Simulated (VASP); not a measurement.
Write the native input for VASP 6.6.1 that does the following.

* Task: relaxation of cell and atoms
* Functional: PBE
* Potentials or basis: VASP PAW PBE potentials, release 64 (Pb_d, S)
* Cutoff: 500 eV
* k mesh: 6 × 6 × 6
* Occupations: gaussian, width 0.01 eV
* Spin: no spin polarisation
* Target pressure: 10 GPa
* Dipole correction: no
* Further INCAR settings: ALGO = Normal; EDIFF = 1e-07; IBRION = 2; EDIFFG = -0.01; NSW = 100; ISIF = 3

The structure of PbS lies in POSCAR:

```
PbS
1.0
    0.0000000000      2.9657500000      2.9657500000
    2.9657500000      0.0000000000      2.9657500000
    2.9657500000      2.9657500000      0.0000000000
Pb S
1 1
Direct
    0.0000000000      0.0000000000      0.0000000000
    0.5000000000      0.5000000000      0.5000000000
```

The input as run:

INCAR

```
ALGO = Normal
EDIFF = 1E-7
EDIFFG = -0.01
ENCUT = 500
GGA = PE
GGA_COMPAT = False
IBRION = 2
ISIF = 3
ISMEAR = 0
LASPH = True
LCHARG = False
LREAL = False
LWAVE = False
NELM = 120
NELMIN = 4
NSW = 100
PREC = Accurate
PSTRESS = 100.0
SIGMA = 0.01
```

KPOINTS

```
k-points
0
Gamma
  6 6 6
```

Potentials or basis: VASP PAW PBE potentials, release 64 (Pb_d, S).

Command:

```console
$ cat potpaw_PBE.64/Pb_d/POTCAR potpaw_PBE.64/S/POTCAR > POTCAR
$ mpirun -np 1 vasp_std > vasp.out
```

It gave:

The relaxed volume is 23.40 Å³/atom, the relaxed cell is a = 4.045 Å, b = 4.045 Å, c = 4.045 Å, α = 60.00°, β = 60.00°, γ = 60.00° and the space group after relaxing (to 0.1 Å) is Fm-3m (No. 225). The energy change on relaxing (the run minimises the enthalpy) is +98.7 meV/atom, the ionic steps are 4 and the pressure after relaxing is 10.0 GPa. The band gap on the k mesh is 0.10 eV.

Caveat: the cell is relaxed towards a set pressure, so the run minimises the enthalpy, not the energy; spin-orbit coupling is left out, which moves the levels of the heavy elements.

Run time: 29 s on 1 thread of Intel Xeon 8481C (shared host), peak memory 0.19 GiB.
